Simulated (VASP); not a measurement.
A run of VASP 6.6.1 is set up as follows.

INCAR

```
SYSTEM = ZrS2
PREC = Accurate ; ENCUT = 400
EDIFF = 1E-6 ; ISMEAR = 0
SIGMA = 0.04 ; LREAL = .FALSE.
LASPH = .TRUE. ; NELM = 120
ALGO = Normal ; ISIF = 2
LWAVE = .FALSE. ; LCHARG = .FALSE.
LDIPOL = .TRUE. ; IDIPOL = 3
DIPOL = 0.5 0.5 0.426 ; GGA = CA
NBANDS = 46 ; GGA_COMPAT = .FALSE.
NELMDL = -8
```

The input KPOINTS:

```
regular mesh
0
G
  6 6 1
  0 0 0
```

Contents of POSCAR:

```
ZrS2
1.0
    0.0000000285      6.2768840922      0.0000000000
   -5.4359410947     -3.1384420214      0.0000000000
    0.0000000000      0.0000000000     20.9000000000
S Zr
6 3
Direct
    0.6666670000      0.6666670000      0.3576895165
    0.3352065029      0.9997878604      0.3576946865
    1.0020960765      0.3352731926      0.3577014239
    0.3339707468      0.3323222787      0.4951079239
    1.0004430320      0.6679768304      0.4951221808
    0.6695709794      1.0014343555      0.4951092580
    0.3346769230      0.6672391286      0.4269942405
    0.0013206529      0.0005735549      0.4255286591
    0.6679642003      0.3339132456      0.4257396289
```

Potentials or basis: VASP PAW LDA potentials, release 64 (S, Zr_sv).

Command:

```bash
$ cat potpaw_LDA.64/S/POTCAR potpaw_LDA.64/Zr_sv/POTCAR > POTCAR
$ mpirun -np 1 vasp_std > vasp.out
```

Question: Predict the band gap on the k mesh.

Answer: 1.01 eV.

Question: Predict the largest force.

Answer: 0.132 eV/Å.

Forces in eV/Å, atoms in the order of the input:
```
S   -0.012 -0.003 -0.028
S    0.008 -0.009 -0.028
S    0.005  0.012 -0.029
S   -0.020  0.011 -0.078
S    0.021  0.013 -0.081
S   -0.001 -0.023 -0.078
Zr   0.000 -0.002  0.092
Zr   0.000  0.000  0.099
Zr   0.000  0.003  0.132
```

The LDA single point behind this (9 atoms in its input) took 16 min on one MPI rank of Intel Xeon Platinum 8259CL (Skylake/Cascade Lake). The host was shared, so the time is rough.
